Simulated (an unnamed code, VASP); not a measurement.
## One calculation of KTa, two programs

```xyz
4
Lattice="5.4104 0.0000 0.0000 0.0000 3.5804 0.0000 0.0000 0.0000 5.5241" Properties=species:S:1:pos:R:3 pbc="T T T"
K     4.0578    0.0000    3.7951
K     1.3526    0.0000    1.7290
Ta    4.0578    1.7902    1.0385
Ta    1.3526    1.7902    4.4856
```

Alike in both runs: task relaxation of cell and atoms; functional PBE; k mesh 4 × 6 × 4; occupations gaussian, width 0.1 eV; no spin polarisation.

|  | VASP | unnamed code |
| --- | --- | --- |
| version | VASP 6.6.1 | unnamed code |
| potentials or method | VASP PAW PBE potentials, release 64 (K_sv, Ta_sv_GW) | scalar-relativistic, plane waves, PAW |
| plane-wave cutoff (eV) | 500 | 420 |
| valence electrons in the cell | 44 | 44 |

```tsv
	VASP	unnamed code	unnamed code less VASP
gap on the k mesh at the Fermi level, each at its own relaxed structure (eV)	none	none	-
relaxed volume (Å³/atom)	27.64	34.28	+6.634
relaxed length of the cell vector where the two differ most in proportion (Å)	7.694	9.838	+2.1439
```

A gap of «none» marks a metal or a gap that the smearing closes. One of these differences is far larger than is usual between the two programs; its cause wasn't traced.

Spin-orbit coupling is off throughout.

Cost of the runs:

|  | VASP | unnamed code |
| --- | --- | --- |
| wall time | not given | 234 s |
| run on | 1 core | 1 thread |
| processor | Intel Xeon Platinum 8259CL (Skylake/Cascade Lake) | AMD EPYC 7R43 (Zen 3) |
| launch command | `mpirun -np 1 vasp_std > vasp.out` | `dft run input.yaml --threads 1 --pin off --max-ram 2560MiB --backend cpu --events-out ev --progress --plain --runs-dir out` |

Each time is that of a single run on a shared host, so it is rough. The unnamed code's time covers its whole relaxation, of 29 steps. The unnamed code was a development build.
